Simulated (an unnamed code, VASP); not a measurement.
## SnO in VASP and in the unnamed code

```
CELL_PARAMETERS angstrom
3.82015 0.00030 0.00000
-0.00031 3.82015 0.00000
0.00000 0.00000 22.22608
ATOMIC_POSITIONS crystal
Sn 0.99995 0.99995 0.20246
Sn 0.49995 0.49995 0.30878
Sn 0.49995 0.49995 0.48200
Sn 0.99995 0.99995 0.58832
O 0.99995 0.49995 0.25562
O 0.49995 0.99995 0.25562
O 0.49995 0.99995 0.53516
O 0.99995 0.49995 0.53516
```

Alike in both runs: task single point; functional PBE; dispersion D3(BJ); k mesh 7 × 7 × 1; occupations gaussian, width 0.05 eV; no spin polarisation.

|  | VASP | unnamed code |
| --- | --- | --- |
| version | VASP 6.6.1 | unnamed code |
| potentials or method | VASP PAW PBE potentials, release 64 (Sn_d, O) | scalar-relativistic, plane waves, PAW |
| plane-wave cutoff (eV) | 520 | 420 |
| valence electrons in the cell | 80 | 80 |

|  | VASP | unnamed code | unnamed code less VASP |
| --- | --- | --- | --- |
| gap on the k mesh at the Fermi level (eV) | 2.05 | 2.06 | +0.006 |
| least direct gap on the mesh (eV) | 2.27 | 2.28 | +0.009 |
| rms of the force components (eV/Å) | 0.063 | 0.086 | +0.0235 |

The unnamed code's warnings: structure snapped to symmetry.

Run times:

- unnamed code: 12 s of wall time on 2 threads of an Arm Neoverse V1, started by `dft run input.yaml --threads 2 --pin off --max-ram 6144MiB --backend cpu --events-out ev --progress --plain --runs-dir out`.

Each run was timed once on a shared host, so it is rough. A time includes anything else that the run computed. The unnamed code was a development build. These times show the scale of the cost.
